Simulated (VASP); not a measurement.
Runs of VASP 6.6.1 on InAs. The structure is that of space group F-43m (No. 216), or close to it. The cells are those of the table. 

```tsv
cell	gap on the mesh (eV)	pressure (GPa)
a = 4.225 Å, angles 60.0°, 2 atoms	none	1.8
a = 4.181 Å, angles 60.0°, 2 atoms	none	4.1
a = 4.268 Å, angles 60.0°, 2 atoms	0.10	0.1
a = 4.352 Å, angles 60.0°, 2 atoms	none	(a)
a = 4.310 Å, angles 60.0°, 2 atoms	none	(b)
```

Alike in all rows: task single point; level LDA; potentials or basis VASP PAW LDA potentials, release 64 (In_d, As); no spin polarisation; k mesh 12 × 12 × 12; cutoff (eV) 520; smearing gaussian 0.02 eV.

Fill in the values left out.

(a) -3.2; (b) -1.8.

Caveats: spin-orbit coupling is left out, which moves the levels of the heavy elements.

A k mesh can miss the band edges, and the runs leave out spin-orbit coupling on As, In.

A gap of «none» marks levels without a gap at the run's occupations.

Time and hardware: 5 timed runs behind this (LDA single point; inputs of 2 atoms) needed 16 to 58 s of wall time each (median 16 s), on one MPI rank of Intel Xeon 6975P-C (Granite Rapids). Launch command: `mpirun -np 1 vasp_std > vasp.out`. The hosts were shared with other jobs, which can slow a run.
